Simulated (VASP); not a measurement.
# CmP (P6_3/mmc) in VASP: single point with PBEsol

Aim: the single point of CmP with PBEsol.

Everything below comes from runs of VASP 6.6.1. Logs are shortened: lines on timing, memory, paths and dates and some standing lists are left out, and cuts for length are marked.

## (1) The cell of the first run

It takes space group P6_3/mmc (No. 194, hexagonal). The conventional cell has a = 4.605 Å, b = 4.605 Å, c = 14.660 Å, α = 90.00°, β = 90.00°, γ = 120.00°. Cm (site symmetry -6m2) has 3 P at 2.66 Å within 3.5 Å. Within 3.5 Å of P (site symmetry -6m2) lie 3 Cm at 2.66 Å.

## (2) Single point, PBEsol, collinear spin (67.31 Å³/atom)

INCAR reads:

```
SYSTEM = CmP
PREC = Accurate
ENCUT = 500
EDIFF = 1E-6
ISMEAR = 0
SIGMA = 0.05
LREAL = .FALSE.
LASPH = .TRUE.
NELM = 200
ALGO = Normal
ISIF = 2
LWAVE = .FALSE.
LCHARG = .TRUE.
ISPIN = 2
MAGMOM = 7.14 7.14 0 0
LORBIT = 11
LMAXMIX = 6
GGA = PS
LELF = .TRUE.
LVHAR = .TRUE.
NBANDS = 35
GGA_COMPAT = .FALSE.
```

KPOINTS reads:

```
Automatic mesh
0
G
  8 8 2
  0 0 0
```

POSCAR reads:

```
CmP
1.0
    4.6051055348      0.0000000000      0.0000000000
   -2.3025527674      3.9881383802      0.0000000000
    0.0000000000      0.0000000000     14.6595132651
Cm P
2 2
Direct
    0.3333333333      0.6666666667      0.2500000000
    0.6666666667      0.3333333333      0.7500000000
    0.3333333333      0.6666666667      0.7500000000
    0.6666666667      0.3333333333      0.2500000000
```

Potentials or basis: VASP PAW PBE potentials, release 64 (Cm, P).

On the command line:

```sh
$ cat potpaw_PBE.64/Cm/POTCAR potpaw_PBE.64/P/POTCAR > POTCAR
$ mpirun -np 1 vasp_std > vasp.out
```

OUTCAR:

```text
SYSTEM = CmP
   PREC = Accurate
   ENCUT = 500
   EDIFF = 1E-6
   ISMEAR = 0
   LREAL = .FALSE.
   LASPH = .TRUE.
   NELM = 200
   ISIF = 2
   ISPIN = 2
   LORBIT = 11
   GGA = PS

 ion  position               nearest neighbor table
   1  0.333  0.667  0.250-   4 2.66   4 2.66   4 2.66
   2  0.667  0.333  0.750-   3 2.66   3 2.66   3 2.66
   3  0.333  0.667  0.750-   2 2.66   2 2.66   2 2.66
   4  0.667  0.333  0.250-   1 2.66   1 2.66   1 2.66

  LATTYP: Found a hexagonal cell.
 ALAT       =     4.6051055348
 C/A-ratio  =     3.1833175493

  Lattice vectors:

 A1 = (   4.6051055348,   0.0000000000,   0.0000000000)
 A2 = (  -2.3025527674,   3.9881383802,   0.0000000000)
 A3 = (   0.0000000000,   0.0000000000,  14.6595132651)

Analysis of symmetry for initial positions (statically):
=====================================================================
 Subroutine PRICEL returns:
 Original cell was already a primitive cell.

 Routine SETGRP: Setting up the symmetry group for a
 hexagonal supercell.

 Subroutine GETGRP returns: Found 24 space group operations
 (whereof 12 operations were pure point group operations)
 out of a pool of 24 trial point group operations.

The static configuration has the point symmetry D_3d.
 The point group associated with its full space group is D_6h.

Analysis of symmetry for dynamics (positions and initial velocities):
=====================================================================
 Subroutine PRICEL returns:
 Original cell was already a primitive cell.

 Routine SETGRP: Setting up the symmetry group for a
 hexagonal supercell.

 Subroutine GETGRP returns: Found 24 space group operations
 (whereof 12 operations were pure point group operations)
 out of a pool of 24 trial point group operations.

The dynamic configuration has the point symmetry D_3d.
 The point group associated with its full space group is D_6h.

Analysis of structural, dynamic, and magnetic symmetry:
=====================================================================
 Subroutine PRICEL returns:
 Original cell was already a primitive cell.

 Routine SETGRP: Setting up the symmetry group for a
 hexagonal supercell.

 Subroutine GETGRP returns: Found 24 space group operations
[... 128 lines left out ...]
   GGA     = PS    functional components
   LHFCALC =     F    Hartree Fock is set to
   AEXX    =    0.0000 exact exchange contribution
   IVDW    =     0    specifies the selected vdW correction
   LEPSILON=     F    determine dielectric tensor
   LRPA    =     F    only Hartree local field effects (RPA)
 spin polarized calculation
 Gauss-broadening in eV      SIGMA  =   0.05
  energy-cutoff  :      500.00
  volume of cell :      269.23
 maximum number of plane-waves:      6899
 NGX is ok and might be reduce to    36
   NGX = 17   NGY = 17   NGZ = 53

 number of electron      45.9999999 magnetization      14.0025085

 Free energy of the ion-electron system (eV)
  ---------------------------------------------------
  ext. energy  EPLUGINS =         0.00000000
  ---------------------------------------------------
  free energy    TOTEN  =       -47.73658182 eV

  energy without entropy =      -47.73658182  energy(sigma->0) =      -47.73658182

 E-fermi :   0.7054     XC(G=0):  -5.4707

 val. band max:        0.3285605338   @ k =   0.5000  -0.0000   0.0000
 cond. band min:       1.0292248164   @ k =   0.0000   0.0000   0.0000
 fundamental gap:      0.7006642827
 Fermi energy:         0.7053834117

 spin component 1

 k-point     1 :       0.0000    0.0000    0.0000
  band No.  band energies     occupation
      1     -51.3675      1.00000
      2     -51.3675      1.00000
      3     -21.4430      1.00000
      4     -21.4430      1.00000
      5     -21.1569      1.00000
      6     -21.1569      1.00000
[... 749 lines left out ...]
     34       1.8756      0.00000
     35       2.2620      0.00000
 Fermi energy:         0.7053834117

 spin component 2

 k-point     1 :       0.0000    0.0000    0.0000
  band No.  band energies     occupation
      1     -47.7437      1.00000
      2     -47.7437      1.00000
      3     -18.8604      1.00000
      4     -18.8603      1.00000
      5     -18.5061      1.00000
      6     -18.5061      1.00000
[... 749 lines left out ...]
     34       2.7242      0.00000
     35       3.2991      0.00000

------------------------ aborting loop because EDIFF is reached ----------------------------------------

  FORCE on cell =-STRESS in cart. coord.  units (eV):
  Direction    XX          YY          ZZ          XY          YZ          ZX
  --------------------------------------------------------------------------------------
  -------------------------------------------------------------------------------------
  Total       -0.1915627     -0.1915627     -0.1024539      0.0000000     -0.0000000      0.0000000
  in kB       -1.1399667     -1.1399667     -0.6096909      0.0000000     -0.0000000      0.0000000
  external PRESSURE =      -0.9632081 kB  Pullay stress =       0.0000000 kB

 VOLUME and BASIS-vectors are now :
 -----------------------------------------------------------------------------
  energy-cutoff  :      500.00
  volume of cell :      269.23
      direct lattice vectors                 reciprocal lattice vectors
     4.605105535  0.000000000  0.000000000     0.217150289  0.125371778  0.000000000
    -2.302552767  3.988138380  0.000000000     0.000000000  0.250743556  0.000000000
     0.000000000  0.000000000 14.659513265     0.000000000  0.000000000  0.068215089

 POSITION                                       TOTAL-FORCE (eV/Angst)
 -----------------------------------------------------------------------------------
     -0.00000      2.65876      3.66488         0.000000      0.000000      0.000000
      2.30255      1.32938     10.99463        -0.000000      0.000000      0.000000
     -0.00000      2.65876     10.99463        -0.000000     -0.000000      0.000000
      2.30255      1.32938      3.66488         0.000000     -0.000000      0.000000
 -----------------------------------------------------------------------------------
    total drift:                                0.000000     -0.000000      0.000000

  FREE ENERGIE OF THE ION-ELECTRON SYSTEM (eV)
  ---------------------------------------------------
  free  energy   TOTEN  =       -47.7365818171 eV

  energy  without entropy=      -47.7365818171  energy(sigma->0) =      -47.73658182

 total charge

# of ion       s       p       d       f       tot
--------------------------------------------------
    1        2.183   6.248   0.699   7.080  16.211
    2        2.183   6.248   0.699   7.080  16.211
    3        1.037   1.532   0.000   0.000   2.570
    4        1.037   1.532   0.000   0.000   2.570
--------------------------------------------------
tot          6.441  15.561   1.398  14.160  37.561

 magnetization (x)

# of ion       s       p       d       f       tot
--------------------------------------------------
    1        0.031  -0.099   0.137   6.628   6.698
    2        0.031  -0.099   0.137   6.628   6.698
    3       -0.010  -0.032   0.000   0.000  -0.042
    4       -0.010  -0.032   0.000   0.000  -0.042
--------------------------------------------------
tot          0.043  -0.261   0.275  13.257  13.313
```

OSZICAR:

```text
N       E                     dE             d eps       ncg     rms          rms(c)
DAV:   1     0.397362172083E+03    0.39736E+03   -0.19013E+04  2800   0.120E+03
DAV:   2     0.508353270533E+02   -0.34653E+03   -0.32475E+03  3651   0.300E+02
[... 30 lines left out ...]
DAV:  33    -0.477364598328E+02    0.54703E-05   -0.40981E-04  4070   0.208E-01    0.221E-01
DAV:  34    -0.477366189469E+02   -0.15911E-03   -0.15159E-04  4520   0.891E-02    0.537E-02
DAV:  35    -0.477365742693E+02    0.44678E-04   -0.51867E-05  4052   0.719E-02    0.693E-02
DAV:  36    -0.477365795328E+02   -0.52635E-05   -0.20315E-05  4262   0.334E-02    0.648E-02
DAV:  37    -0.477365820198E+02   -0.24870E-05   -0.68165E-06  3178   0.235E-02    0.316E-02
DAV:  38    -0.477365818171E+02    0.20272E-06   -0.39319E-06  3301   0.146E-02
   1 F= -.47736582E+02 E0= -.47736582E+02  d E =-.666509E-22  mag=    14.0019
```

stdout:

```text
POSCAR found type information on POSCAR CmP
 POSCAR found :  2 types and       4 ions
 scaLAPACK will be used
 -----------------------------------------------------------------------------
|                                                                             |
|                                                                             |
|     You enforced a specific xc type in the INCAR file but a different       |
|     I HOPE YOU KNOW WHAT YOU ARE DOING!                                     |
|                                                                             |
 -----------------------------------------------------------------------------

 LDA part: xc-table for (Slater+PW92), standard interpolation
 POSCAR, INCAR and KPOINTS ok, starting setup
 FFT: planning ... GRIDC
 FFT: planning ... GRID_SOFT
 FFT: planning ... GRID
 WAVECAR not read
 entering main loop
```

Wall time 44 min (1 thread of Intel Xeon 8259CL, shared host); peak memory 0.63 GiB.

What came out:

```
Free energy                                           : -47.7366 eV
Pressure                                              : -0.1 GPa
Band gap on the k mesh                                : 0.70 eV (least direct gap 1.10 eV)
Net moment                                            : 14.00 μB per cell
Site moments                                          : Cm +6.70; P -0.04 μB
Valence electrons inside the program's atomic spheres : Cm 16.21; P 2.57
```

Caveat: the magnetic or orbital state may not be the lowest; the PAW data sets were made with another functional, which shifts forces and pressure a little; spin-orbit coupling is left out, which moves the levels of the heavy elements.
